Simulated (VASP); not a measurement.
# Be4Ag (Pm-3m) in VASP: notebook

The runs below take Be4Ag through relaxation of cell and atoms, single point, with PBE.

Program: VASP 6.6.1. These are calculated values, not measurements. Logs are shortened: lines on timing, memory, paths and dates and some standing lists are left out, and cuts for length are marked.

### 1 The cell of the first run

It takes space group Pm-3m (No. 221, cubic). The conventional cell has a = 3.586 Å, b = 3.586 Å, c = 3.586 Å, α = 90.00°, β = 90.00°, γ = 90.00°. Be (site symmetry m-3m) has 6 Be at 1.79 Å within 2.4 Å. Within 2.4 Å of Be (site symmetry 4/mmm) lie 2 Be at 1.79 Å. Ag (site symmetry m-3m) has 20 Be at 2.54 to 3.11 Å within 3.3 Å.

The cell was generated, and may not be a known phase.

### 2 Relaxation of cell and atoms, PBE

INCAR reads:

```
ALGO     = Normal         # electronic algorithm
EDIFF    = 1E-7           # SCF threshold, eV
EDIFFG   = -0.04          # ionic threshold
ENCUT    = 600            # plane-wave cutoff, eV
GGA      = PE             # functional
GGA_COMPAT= F            
IBRION   = 2              # ionic algorithm
ISIF     = 3              # what is computed and relaxed
ISMEAR   = 0              # smearing method
LASPH    = T              # aspherical terms in the spheres
LCHARG   = F              # write CHGCAR
LREAL    = F              # projectors in reciprocal space
LWAVE    = F              # write WAVECAR
NELM     = 120            # most SCF steps
NELMIN   = 4            
NSW      = 90             # ionic steps
PREC     = Accurate       # precision mode
SIGMA    = 0.1            # smearing width, eV
```

KPOINTS reads:

```
k-points
0
Gamma
  6 6 6
```

POSCAR reads:

```
Be4Ag
1.0
    3.5856524300      0.0000000000      0.0000000000
    0.0000000000      3.5856524300      0.0000000000
    0.0000000000      0.0000000000      3.5856524300
Be Ag
4 1
Direct
    0.5000000000      0.5000000000      0.5000000000
    0.0000000000      0.5000000000      0.5000000000
    0.5000000000      0.0000000000      0.5000000000
    0.5000000000      0.5000000000      0.0000000000
    0.0000000000      0.0000000000      0.0000000000
```

Potentials or basis: VASP PAW PBE potentials, release 64 (Be, Ag).

The run is started by

```console
$ cat potpaw_PBE.64/Be/POTCAR potpaw_PBE.64/Ag/POTCAR > POTCAR
$ mpirun -np 1 vasp_std > vasp.out
```

OUTCAR:

```text
EDIFF = 1E-7
   EDIFFG = -0.04
   ENCUT = 600
   GGA = PE
   IBRION = 2
   ISIF = 3
   ISMEAR = 0
   LASPH = T
   LREAL = F
   NELM = 120
   NELMIN = 4
   NSW = 90
   PREC = Accurate

 ion  position               nearest neighbor table
   1  0.500  0.500  0.500-   2 1.79   3 1.79   4 1.79   4 1.79   3 1.79   2 1.79
   2  0.000  0.500  0.500-   1 1.79   1 1.79   5 2.54   5 2.54   5 2.54   5 2.54
   3  0.500  0.000  0.500-   1 1.79   1 1.79   5 2.54   5 2.54   5 2.54   5 2.54
   4  0.500  0.500  0.000-   1 1.79   1 1.79   5 2.54   5 2.54   5 2.54   5 2.54
   5  0.000  0.000  0.000-   2 2.54   3 2.54   4 2.54   2 2.54   3 2.54   2 2.54   4 2.54   2 2.54
                             3 2.54   4 2.54   3 2.54   4 2.54

  LATTYP: Found a simple cubic cell.
 ALAT       =     3.5856524300

  Lattice vectors:

 A1 = (   3.5856524300,   0.0000000000,   0.0000000000)
 A2 = (   0.0000000000,   3.5856524300,   0.0000000000)
 A3 = (   0.0000000000,   0.0000000000,   3.5856524300)

Analysis of symmetry for initial positions (statically):
=====================================================================
 Subroutine PRICEL returns:
 Original cell was already a primitive cell.

 Routine SETGRP: Setting up the symmetry group for a
 simple cubic supercell.

 Subroutine GETGRP returns: Found 48 space group operations
 (whereof 48 operations were pure point group operations)
 out of a pool of 48 trial point group operations.

The static configuration has the point symmetry O_h .

Analysis of symmetry for dynamics (positions and initial velocities):
=====================================================================
 Subroutine PRICEL returns:
 Original cell was already a primitive cell.

 Routine SETGRP: Setting up the symmetry group for a
 simple cubic supercell.

 Subroutine GETGRP returns: Found 48 space group operations
 (whereof 48 operations were pure point group operations)
 out of a pool of 48 trial point group operations.

The dynamic configuration has the point symmetry O_h .

 Subroutine INISYM returns: Found 48 space group operations
 (whereof 48 operations are pure point group operations),
 and found     1 'primitive' translations

----------------------------------------------------------------------------------------

                                     Primitive cell

  volume of cell :      46.1004

  direct lattice vectors                    reciprocal lattice vectors
     3.585652430  0.000000000  0.000000000     0.278889273  0.000000000  0.000000000
     0.000000000  3.585652430  0.000000000     0.000000000  0.278889273  0.000000000
     0.000000000  0.000000000  3.585652430     0.000000000  0.000000000  0.278889273

  length of vectors
     3.585652430  3.585652430  3.585652430     0.278889273  0.278889273  0.278889273

  position of ions in fractional coordinates (direct lattice)
     0.500000000  0.500000000  0.500000000
     0.000000000  0.500000000  0.500000000
     0.500000000  0.000000000  0.500000000
     0.500000000  0.500000000  0.000000000
     0.000000000  0.000000000  0.000000000

  ion indices of the primitive-cell ions
   primitive index   ion index
                 1           1
                 2           2
                 3           3
                 4           4
                 5           5

----------------------------------------------------------------------------------------

 KPOINTS: k-points

Automatic generation of k-mesh.
 Grid dimensions read from file:
 generate k-points for:    6    6    6

 Generating k-lattice:

  Cartesian coordinates                     Fractional coordinates (reciprocal lattice)
[... 77 lines left out ...]
  Fermi-wavevector in a.u.,A,eV,Ry     =   1.218310  2.302272 20.194848  1.484279
  Thomas-Fermi vector in A             =   2.353601
   LORBIT       =      0    0 simple, 1 ext, 2 COOP (PROOUT), +10 PAW based schemes
   GGA     = PE    functional components
   LHFCALC =     F    Hartree Fock is set to
   AEXX    =    0.0000 exact exchange contribution
   IVDW    =     0    specifies the selected vdW correction
   LEPSILON=     F    determine dielectric tensor
   LRPA    =     F    only Hartree local field effects (RPA)
 conjugate gradient relaxation of ions
 non-spin polarized calculation
 Gauss-broadening in eV      SIGMA  =   0.10
  energy-cutoff  :      600.00
  volume of cell :       46.10
 maximum number of plane-waves:      1568
 NGX is ok and might be reduce to    30

--------------------------------------- Ionic step        1  -------------------------------------------

 number of electron      18.9999995 magnetization

 Free energy of the ion-electron system (eV)
  ---------------------------------------------------
  ext. energy  EPLUGINS =         0.00000000
  ---------------------------------------------------
  free energy    TOTEN  =       -14.21458220 eV

  energy without entropy =      -14.21106611  energy(sigma->0) =      -14.21282415

------------------------ aborting loop because EDIFF is reached ----------------------------------------

  FORCE on cell =-STRESS in cart. coord.  units (eV):
  Direction    XX          YY          ZZ          XY          YZ          ZX
  --------------------------------------------------------------------------------------
  -------------------------------------------------------------------------------------
  Total        7.8365372      7.8365372      7.8365372      0.0000000      0.0000000     -0.0000000
  in kB      272.3517782    272.3517782    272.3517782      0.0000000      0.0000000     -0.0000000
  external PRESSURE =     272.3517782 kB  Pullay stress =       0.0000000 kB

 VOLUME and BASIS-vectors are now :
 -----------------------------------------------------------------------------
  energy-cutoff  :      600.00
  volume of cell :       46.10
      direct lattice vectors                 reciprocal lattice vectors
     3.585652430  0.000000000  0.000000000     0.278889273  0.000000000  0.000000000
     0.000000000  3.585652430  0.000000000     0.000000000  0.278889273  0.000000000
     0.000000000  0.000000000  3.585652430     0.000000000  0.000000000  0.278889273

 POSITION                                       TOTAL-FORCE (eV/Angst)
 -----------------------------------------------------------------------------------
      1.79283      1.79283      1.79283         0.000000      0.000000      0.000000
      0.00000      1.79283      1.79283         0.000000      0.000000      0.000000
      1.79283      0.00000      1.79283         0.000000      0.000000      0.000000
      1.79283      1.79283      0.00000         0.000000      0.000000      0.000000
      0.00000      0.00000      0.00000         0.000000      0.000000      0.000000
 -----------------------------------------------------------------------------------
    total drift:                                0.000000     -0.000000     -0.000000

  FREE ENERGIE OF THE ION-ELECTRON SYSTEM (eV)
  ---------------------------------------------------
  free  energy   TOTEN  =       -14.2145821975 eV

  energy  without entropy=      -14.2110661104  energy(sigma->0) =      -14.21282415

--------------------------------------- Ionic step        2  -------------------------------------------

 number of electron      18.9999999 magnetization

 Free energy of the ion-electron system (eV)
  ---------------------------------------------------
  ext. energy  EPLUGINS =         0.00000000
  ---------------------------------------------------
  free energy    TOTEN  =       -14.99840748 eV

  energy without entropy =      -14.99252075  energy(sigma->0) =      -14.99546412

 E-fermi :   5.6290     XC(G=0): -10.4610

 val. band max:        5.5670116941   @ k =   0.5000   0.3333   0.3333
 cond. band min:       5.9525345625   @ k =   0.5000   0.5000   0.3333
 fundamental gap:      0.3855228684
 Fermi energy:         5.6289738529

 k-point     1 :       0.0000    0.0000    0.0000
  band No.  band energies     occupation
      1      -3.2597      2.00000
      2       0.4388      2.00000
      3       0.4388      2.00000
      4       1.0851      2.00000
      5       1.0851      2.00000
      6       1.0851      2.00000
      7       3.2281      2.00000
      8       3.2281      2.00000
      9       3.2281      2.00000
     10       7.9938      0.00000
     11       9.2730      0.00000
     12       9.2730      0.00000
     13      11.8879      0.00000
[... 290 lines left out ...]
  band No.  band energies     occupation
      1      -0.0021      2.00000
      2      -0.0021      2.00000
      3      -0.0021      2.00000
      4       1.0050      2.00000
      5       1.3324      2.00000
      6       1.3324      2.00000
      7       3.4392      2.00000
      8       3.4392      2.00000
      9       3.4392      2.00000
     10       4.7695      2.00000
     11       4.7695      2.00000
     12       4.7695      2.00000
     13       6.4337      0.00000

------------------------ aborting loop because EDIFF is reached ----------------------------------------

  FORCE on cell =-STRESS in cart. coord.  units (eV):
  Direction    XX          YY          ZZ          XY          YZ          ZX
  --------------------------------------------------------------------------------------
  -------------------------------------------------------------------------------------
  Total       -0.1312508     -0.1312508     -0.1312508      0.0000000     -0.0000000     -0.0000000
  in kB       -3.6655765     -3.6655765     -3.6655765      0.0000000     -0.0000000     -0.0000000
  external PRESSURE =      -3.6655765 kB  Pullay stress =       0.0000000 kB

 VOLUME and BASIS-vectors are now :
 -----------------------------------------------------------------------------
  energy-cutoff  :      600.00
  volume of cell :       57.37
      direct lattice vectors                 reciprocal lattice vectors
     3.856767451 -0.000000000 -0.000000000     0.259284495 -0.000000000 -0.000000000
     0.000000000  3.856767451  0.000000000     0.000000000  0.259284495 -0.000000000
     0.000000000  0.000000000  3.856767451     0.000000000 -0.000000000  0.259284495

 POSITION                                       TOTAL-FORCE (eV/Angst)
 -----------------------------------------------------------------------------------
      1.92838      1.92838      1.92838        -0.000000      0.000000      0.000000
      0.00000      1.92838      1.92838        -0.000000      0.000000      0.000000
      1.92838      0.00000      1.92838        -0.000000     -0.000000      0.000000
      1.92838      1.92838     -0.00000         0.000000      0.000000      0.000000
      0.00000      0.00000      0.00000         0.000000      0.000000      0.000000
 -----------------------------------------------------------------------------------
    total drift:                                0.000000     -0.000000     -0.000000

  FREE ENERGIE OF THE ION-ELECTRON SYSTEM (eV)
  ---------------------------------------------------
  free  energy   TOTEN  =       -14.9984074826 eV

  energy  without entropy=      -14.9925207535  energy(sigma->0) =      -14.99546412

 reached required accuracy - stopping structural energy minimisation
```

Run time: 22 s. Hardware: 1 thread of Intel Xeon 8481C, shared host; peak memory 0.18 GiB.

Results:

```
Free energy                           : -14.9984 eV
Relaxed volume                        : 11.47 Å³/atom
Relaxed cell                          : a = 3.857 Å, b = 3.857 Å, c = 3.857 Å, α = 90.00°, β = 90.00°, γ = 90.00°
Space group after relaxing (to 0.1 Å) : Pm-3m (No. 221)
Energy gained by relaxing             : 156.8 meV/atom
Ionic steps                           : 2
Pressure after relaxing               : -0.4 GPa
Band gap on the k mesh                : zero (an odd number of electrons rules out a gap without spin polarisation)
```

Step by step:
```tsv
step	energy change (eV)	largest force (eV/Å)	pressure (GPa)	volume (Å³)
1	0.0000	0.0000	27.24	46.10
2	-0.7838	0.0000	-0.37	57.37
```

Final structure:
```xyz
5
Lattice="3.8568 0.0000 0.0000 0.0000 3.8568 0.0000 0.0000 0.0000 3.8568" Properties=species:S:1:pos:R:3 pbc="T T T"
Be    1.9284    1.9284    1.9284
Be    0.0000    1.9284    1.9284
Be    1.9284    0.0000    1.9284
Be    1.9284    1.9284    0.0000
Ag    0.0000    0.0000    0.0000
```

Caveat: the volume moved by over 15 % at a fixed basis, so the end points are rough.

### 3 Single point, PBE

This run uses another cell than the first one, of 11.41 Å³/atom.

INCAR reads:

```
SYSTEM = Be4Ag
PREC = Accurate
ENCUT = 600
EDIFF = 1E-6
ISMEAR = 0
SIGMA = 0.1
LREAL = .FALSE.
LASPH = .TRUE.
NELM = 120
ALGO = Normal
ISIF = 2
LWAVE = .FALSE.
LCHARG = .FALSE.
GGA = PE
NBANDS = 18
GGA_COMPAT = .FALSE.
```

KPOINTS reads:

```
Automatic mesh
0
G
  6 6 6
  0 0 0
```

Changes to POSCAR since step 2:

```diff
@@ -2,5 +2,5 @@
 1.0
-    3.5856524300      0.0000000000      0.0000000000
-    0.0000000000      3.5856524300      0.0000000000
-    0.0000000000      0.0000000000      3.5856524300
+    3.8493999852      0.0000000000      0.0000000000
+    0.0000000000      3.8493999852      0.0000000000
+    0.0000000000      0.0000000000      3.8493999852
 Be Ag
```

Potentials or basis: VASP PAW PBE potentials, release 64 (Be, Ag).

The run is started by

```console
$ cat potpaw_PBE.64/Be/POTCAR potpaw_PBE.64/Ag/POTCAR > POTCAR
$ mpirun -np 1 vasp_std > vasp.out
```

Run time: 19 s. Hardware: 1 thread of Intel Xeon 8481C, shared host; peak memory 0.18 GiB.

Results (log left out):

| Quantity | Value |
| --- | --- |
| Free energy | -15.0013 eV |
| Pressure | 0.1 GPa |
| Band gap on the k mesh | zero (an odd number of electrons rules out a gap without spin polarisation) |

Levels at points of the mesh, in eV from the Fermi level:
| k point | band 6 | band 7 | band 8 | band 9 | band 10 | band 11 | band 12 | band 13 |
| --- | --- | --- | --- | --- | --- | --- | --- | --- |
| (0.00, 0.00, 0.00) | -4.56 | -2.42 | -2.42 | -2.42 | 2.38 | 3.67 | 3.67 | 6.27 |
| (0.50, 0.00, 0.00) | -4.53 | -4.15 | -0.43 | -0.43 | 2.22 | 2.22 | 3.03 | 4.17 |
| (0.50, 0.50, 0.00) | -4.57 | -4.34 | -3.19 | -2.78 | -0.21 | 4.72 | 4.72 | 4.85 |
| (0.50, 0.50, 0.50) | -4.31 | -2.21 | -2.21 | -2.21 | -0.85 | -0.85 | -0.85 | 0.81 |

The gap in the log of VASP goes by the Fermi energy; the results here count the filled bands.